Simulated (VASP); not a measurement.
# Pb (P6_3/mmc) in VASP: relaxation of cell and atoms with PBEsol

Aim: the relaxation of cell and atoms of Pb with PBEsol.

Everything below comes from runs of VASP 6.6.1. Logs are shortened: lines on timing, memory, paths and dates and some standing lists are left out, and cuts for length are marked.

**1. The cell of the first run**

The structure is hexagonal, space group P6_3/mmc (No. 194). Conventional cell: a = 3.341 Å, b = 3.341 Å, c = 6.322 Å, α = 90.00°, β = 90.00°, γ = 120.00°. Pb (site symmetry -6m2) has 12 Pb at 3.34 to 3.70 Å within 4.4 Å.

**2. Relaxation of cell and atoms, PBEsol**

INCAR reads:

```
SYSTEM = Pb
PREC = Accurate
ENCUT = 600
EDIFF = 1E-6
ISMEAR = 0
SIGMA = 0.1
LREAL = .FALSE.
LASPH = .TRUE.
NELM = 80
ALGO = Fast
ISIF = 3
LWAVE = .FALSE.
LCHARG = .FALSE.
GGA = PS
IBRION = 2
NSW = 80
EDIFFG = -0.01
```

KPOINTS reads:

```
Automatic mesh
0
G
  12 12 8
  0 0 0
```

POSCAR reads:

```
Pb
1.0
    3.3413144408      0.0000000000      0.0000000000
   -1.6706572204      2.8936631878      0.0000000000
    0.0000000000      0.0000000000      6.3224614171
Pb
2
Direct
    0.3333333333      0.6666666667      0.2500000000
    0.6666666667      0.3333333333      0.7500000000
```

Potentials or basis: VASP PAW PBE potentials, release 64 (Pb_d).

Started as:

```
cat potpaw_PBE.64/Pb_d/POTCAR > POTCAR
mpirun -np 1 vasp_std > vasp.out
```

OUTCAR:

```text
SYSTEM = Pb
   PREC = Accurate
   ENCUT = 600
   EDIFF = 1E-6
   ISMEAR = 0
   LREAL = .FALSE.
   LASPH = .TRUE.
   NELM = 80
   ISIF = 3
   GGA = PS
   IBRION = 2
   NSW = 80
   EDIFFG = -0.01

 ion  position               nearest neighbor table
   1  0.333  0.667  0.250-   2 3.70   2 3.70   2 3.70   2 3.70   2 3.70   2 3.70
   2  0.667  0.333  0.750-   1 3.70   1 3.70   1 3.70   1 3.70   1 3.70   1 3.70

  LATTYP: Found a hexagonal cell.
 ALAT       =     3.3413144408
 C/A-ratio  =     1.8922078509

  Lattice vectors:

 A1 = (   3.3413144408,   0.0000000000,   0.0000000000)
 A2 = (  -1.6706572204,   2.8936631878,   0.0000000000)
 A3 = (   0.0000000000,   0.0000000000,   6.3224614171)

Analysis of symmetry for initial positions (statically):
=====================================================================
 Subroutine PRICEL returns:
 Original cell was already a primitive cell.

 Routine SETGRP: Setting up the symmetry group for a
 hexagonal supercell.

 Subroutine GETGRP returns: Found 24 space group operations
 (whereof 12 operations were pure point group operations)
 out of a pool of 24 trial point group operations.

The static configuration has the point symmetry D_3d.
 The point group associated with its full space group is D_6h.

Analysis of symmetry for dynamics (positions and initial velocities):
=====================================================================
 Subroutine PRICEL returns:
 Original cell was already a primitive cell.

 Routine SETGRP: Setting up the symmetry group for a
 hexagonal supercell.

 Subroutine GETGRP returns: Found 24 space group operations
 (whereof 12 operations were pure point group operations)
 out of a pool of 24 trial point group operations.

The dynamic configuration has the point symmetry D_3d.
 The point group associated with its full space group is D_6h.

 Subroutine INISYM returns: Found 24 space group operations
 (whereof 12 operations are pure point group operations),
 and found     1 'primitive' translations

----------------------------------------------------------------------------------------

                                     Primitive cell

  volume of cell :      61.1296

  direct lattice vectors                    reciprocal lattice vectors
     3.341314441  0.000000000  0.000000000     0.299283416  0.172791361  0.000000000
    -1.670657220  2.893663188  0.000000000     0.000000000  0.345582722  0.000000000
     0.000000000  0.000000000  6.322461417     0.000000000  0.000000000  0.158166248

  length of vectors
     3.341314441  3.341314441  6.322461417     0.345582722  0.345582722  0.158166248

  position of ions in fractional coordinates (direct lattice)
     0.333333333  0.666666667  0.250000000
     0.666666667  0.333333333  0.750000000

  ion indices of the primitive-cell ions
   primitive index   ion index
                 1           1
                 2           2

----------------------------------------------------------------------------------------

 KPOINTS: Automatic mesh

Automatic generation of k-mesh.
 Grid dimensions read from file:
 generate k-points for:   12   12    8

 Generating k-lattice:

  Cartesian coordinates                     Fractional coordinates (reciprocal lattice)
     0.024940285  0.014399280  0.000000000     0.083333333 -0.000000000  0.000000000
     0.000000000  0.028798560  0.000000000     0.000000000  0.083333333  0.000000000
     0.000000000  0.000000000  0.019770781     0.000000000  0.000000000  0.125000000

  Length of vectors
     0.028798560  0.028798560  0.019770781

  Shift w.r.t. Gamma in fractional coordinates (k-lattice)
     0.000000000  0.000000000  0.000000000

 Subroutine IBZKPT returns following result:
 ===========================================

 Found     95 irreducible k-points:

 Following reciprocal coordinates:
            Coordinates               Weight
  0.000000  0.000000  0.000000      1.000000
  0.083333  0.000000  0.000000      6.000000
  0.166667  0.000000  0.000000      6.000000
  0.250000  0.000000  0.000000      6.000000
  0.333333  0.000000  0.000000      6.000000
  0.416667  0.000000  0.000000      6.000000
[... 16 lines left out ...]
  0.250000  0.000000  0.125000     12.000000
  0.333333  0.000000  0.125000     12.000000
 [... further k-points ...]
   k-points           NKPTS =     95   k-points in BZ     NKDIM =     95   number of bands    NBANDS=     18
   number of dos      NEDOS =    301   number of ions     NIONS =      2
   total plane-waves  NPLWV =  42336
   dimension x,y,z NGX =    28 NGY =   28 NGZ =   54
   dimension x,y,z NGXF=    56 NGYF=   56 NGZF=  108
   ions per type =               2
   NGX,Y,Z   is equivalent  to a cutoff of  13.93, 13.93, 14.20 a.u.
   NGXF,Y,Z  is equivalent  to a cutoff of  27.86, 27.86, 28.40 a.u.
 SYSTEM =  Pb
   PREC   = accura    normal or accurate (medium, high low for compatibility)
   ISTART =      0    job   : 0-new  1-cont  2-samecut
   ICHARG =      2    charge: 1-file 2-atom 10-const
   ISPIN  =      1    spin polarized calculation?
   LNONCOLLINEAR =      F non collinear calculations
   LSORBIT =      F    spin-orbit coupling
   LASPH  =      T    aspherical Exc in radial PAW
   ENCUT  =  600.0 eV  44.10 Ry    6.64 a.u.   6.67  6.67 12.63*2*pi/ulx,y,z
   NELM   =     80;   NELMIN=  2; NELMDL= -5     # of ELM steps
   EDIFF  = 0.1E-05   stopping-criterion for ELM
   LREAL  =      F    real-space projection
   EDIFFG = -.1E-01   stopping-criterion for IOM
   NSW    =     80    number of steps for IOM
   IBRION =      2    ionic relax: 0-MD 1-quasi-New 2-CG
   NFREE  =      1    steps in history (QN), initial steepest desc. (CG)
   ISIF   =      3    stress and relaxation
   ISYM   =      2    0-nonsym 1-usesym 2-fastsym
   POTIM  = 0.5000    time-step for ionic-motion
   TEBEG  =    0.0;   TEEND  =   0.0 temperature during run
   PSTRESS=    0.0 pullay stress
   NELECT =      28.0000    total number of electrons
   NUPDOWN=      -1.0000    fix difference up-down
   EMIN   =  10.00;   EMAX   =-10.00  energy-range for DOS
   EFERMI =   0.00;   METHOD = LEGACY
   ISMEAR =     0;   SIGMA  =   0.10  broadening in eV -4-tet -1-fermi 0-gaus
   EFERMI_NEDOS =   21; number of points for ismear=-14 and -15
   IALGO  =     68    algorithm
   IMIX   =      4    mixing-type and parameters
     AMIX     =   0.40;   BMIX     =  1.00
     AMIX_MAG =   1.60;   BMIX_MAG =  1.00
  volume/ion in A,a.u.               =      30.56       206.26
  Fermi-wavevector in a.u.,A,eV,Ry     =   1.261954  2.384748 21.667672  1.592529
  Thomas-Fermi vector in A             =   2.395387
   LORBIT       =      0    0 simple, 1 ext, 2 COOP (PROOUT), +10 PAW based schemes
   GGA     = PS    functional components
   LHFCALC =     F    Hartree Fock is set to
   AEXX    =    0.0000 exact exchange contribution
   IVDW    =     0    specifies the selected vdW correction
   LEPSILON=     F    determine dielectric tensor
   LRPA    =     F    only Hartree local field effects (RPA)
 conjugate gradient relaxation of ions
 non-spin polarized calculation
 RMM-DIIS sequential band-by-band and
 Gauss-broadening in eV      SIGMA  =   0.10
  energy-cutoff  :      600.00
  volume of cell :       61.13
 maximum number of plane-waves:      2077
 NGX is ok and might be reduce to    28
   NGX = 13   NGY = 13   NGZ = 25

--------------------------------------- Ionic step        1  -------------------------------------------

 number of electron      27.9999997 magnetization

 Free energy of the ion-electron system (eV)
  ---------------------------------------------------
  ext. energy  EPLUGINS =         0.00000000
  ---------------------------------------------------
  free energy    TOTEN  =        -7.88811745 eV

  energy without entropy =       -7.88101136  energy(sigma->0) =       -7.88456440

------------------------ aborting loop because EDIFF is reached ----------------------------------------

  FORCE on cell =-STRESS in cart. coord.  units (eV):
  Direction    XX          YY          ZZ          XY          YZ          ZX
  --------------------------------------------------------------------------------------
  -------------------------------------------------------------------------------------
  Total        0.7199473      0.7199473     -1.2820706      0.0000000     -0.0000000      0.0000000
  in kB       18.8694720     18.8694720    -33.6024538      0.0000000     -0.0000000      0.0000000
  external PRESSURE =       1.3788300 kB  Pullay stress =       0.0000000 kB
[... 89 lines left out ...]
  FREE ENERGIE OF THE ION-ELECTRON SYSTEM (eV)
  ---------------------------------------------------
  free  energy   TOTEN  =        -7.9622889486 eV

  energy  without entropy=       -7.9563222162  energy(sigma->0) =       -7.95930558

[... ionic steps 4 to 8 ...]

--------------------------------------- Ionic step        9  -------------------------------------------

 number of electron      28.0000000 magnetization

------------------------ aborting loop because EDIFF is reached ----------------------------------------

  FORCE on cell =-STRESS in cart. coord.  units (eV):
  Direction    XX          YY          ZZ          XY          YZ          ZX
  --------------------------------------------------------------------------------------
  -------------------------------------------------------------------------------------
  Total       -0.0842532     -0.0842532      0.0820311      0.0000000     -0.0000000     -0.0000000
  in kB       -2.2530795     -2.2530795      2.1936580      0.0000000     -0.0000000     -0.0000000
  external PRESSURE =      -0.7708337 kB  Pullay stress =       0.0000000 kB
[... 57 lines left out ...]
  energy  without entropy=       -7.9656815303  energy(sigma->0) =       -7.96926191

--------------------------------------- Ionic step       11  -------------------------------------------

 number of electron      28.0000002 magnetization

 Free energy of the ion-electron system (eV)
  ---------------------------------------------------
  ext. energy  EPLUGINS =         0.00000000
  ---------------------------------------------------
  free energy    TOTEN  =        -7.97290588 eV

  energy without entropy =       -7.96602345  energy(sigma->0) =       -7.96946466

 E-fermi :   7.2055     XC(G=0): -10.4118

 val. band max:        7.1674627714   @ k =   0.4167   0.1667   0.0000
 cond. band min:       7.2310736197   @ k =   0.2500   0.0000   0.0000
 fundamental gap:      0.0636108483
 Fermi energy:         7.2055314271

 k-point     1 :       0.0000    0.0000    0.0000
  band No.  band energies     occupation
      1      -9.7795      2.00000
      2      -9.7577      2.00000
      3      -9.7238      2.00000
      4      -9.7238      2.00000
      5      -9.7034      2.00000
      6      -9.7034      2.00000
[... 10 lines left out ...]
     17      14.9049      0.00000
     18      14.9049      0.00000
[... 466 lines left out ...]
      2      -9.7577      2.00000
      3      -9.7565      2.00000
      4      -9.6853      2.00000
      5      -9.6265      2.00000
      6      -9.6053      2.00000
[... 10 lines left out ...]
     17      11.5440      0.00000
     18      13.2708      0.00000

 [... further k-points ...]
[... 5 lines left out ...]
  --------------------------------------------------------------------------------------
  -------------------------------------------------------------------------------------
  Total       -0.0177396     -0.0177396      0.0176084     -0.0000000     -0.0000000      0.0000000
  in kB       -0.4754713     -0.4754713      0.4719543     -0.0000000     -0.0000000      0.0000000
  external PRESSURE =      -0.1596628 kB  Pullay stress =       0.0000000 kB
[... 17 lines left out ...]
  FREE ENERGIE OF THE ION-ELECTRON SYSTEM (eV)
  ---------------------------------------------------
  free  energy   TOTEN  =        -7.9729058785 eV

  energy  without entropy=       -7.9660234481  energy(sigma->0) =       -7.96946466

 reached required accuracy - stopping structural energy minimisation
```

Wall time 11 min (1 thread of Intel Xeon Platinum 8488C (Sapphire Rapids), shared host); peak memory 0.28 GiB.

Results:

```yaml
Free_energy: -7.9729 eV
Relaxed_volume: 29.89 Å³/atom
Relaxed_cell: a = 3.456 Å, b = 3.456 Å, c = 5.778 Å, α = 90.00°, β = 90.00°, γ = 120.00°
Space_group_after_relaxing_to_0.05_Å: P6_3/mmc (No. 194)
Energy_gained_by_relaxing: 42.4 meV/atom
Ionic_steps: 11
Pressure_after_relaxing: 0.0 GPa
Band_gap_on_the_k_mesh: zero (band 14 reaches 13.23 eV, above the bottom of band 15 at 5.20 eV)
```

Stress tensor (GPa, compression positive):
```
-0.05  0.00  0.00
 0.00 -0.05  0.00
 0.00  0.00  0.05
```

Step by step:
```csv
step,energy change (eV),largest force (eV/Å),pressure (GPa),volume (Å³)
1,0.0000,0.0000,0.14,61.13
2,-0.0474,0.0000,-0.72,61.31
3,-0.0742,0.0000,-1.13,61.40
4,-0.0559,0.0000,-0.92,61.27
5,-0.0783,0.0000,-1.17,61.40
6,-0.0786,0.0000,-1.19,61.41
7,-0.0812,0.0000,0.75,58.90
8,-0.0843,0.0000,-0.14,59.95
9,-0.0843,0.0000,-0.08,59.91
10,-0.0847,0.0000,-0.02,59.81
11,-0.0848,0.0000,-0.02,59.78
```

Final structure:
```cif
data_structure
_symmetry_space_group_name_H-M 'P 1'
_symmetry_Int_Tables_number 1
_cell_length_a 3.4563
_cell_length_b 3.4563
_cell_length_c 5.7779
_cell_angle_alpha 90.000
_cell_angle_beta 90.000
_cell_angle_gamma 120.000
_cell_volume 59.78
loop_
_atom_site_label
_atom_site_type_symbol
_atom_site_fract_x
_atom_site_fract_y
_atom_site_fract_z
_atom_site_occupancy
Pb1 Pb 0.33333 0.66667 0.25000 1
Pb2 Pb 0.66667 0.33333 0.75000 1
```

Levels at points of the mesh, in eV from the Fermi level:
| k point | band 11 | band 12 | band 13 | band 14 | band 15 | band 16 | band 17 | band 18 |
| --- | --- | --- | --- | --- | --- | --- | --- | --- |
| (0.00, 0.00, 0.00) | -11.81 | -8.30 | -4.28 | 5.97 | 5.97 | 7.26 | 7.70 | 7.70 |
| (0.50, 0.00, 0.00) | -8.21 | -7.05 | -3.01 | -1.64 | -0.46 | 1.76 | 2.29 | 5.70 |
| (0.00, 0.00, 0.50) | -10.64 | -10.64 | 0.54 | 0.54 | 6.79 | 6.79 | 6.79 | 6.79 |
| (0.50, 0.00, 0.50) | -7.45 | -7.45 | -3.71 | -3.71 | 3.47 | 3.47 | 3.62 | 3.62 |

Caveat: the PAW data sets were made with another functional, which shifts forces and pressure a little; spin-orbit coupling is left out, which moves the levels of the heavy elements.
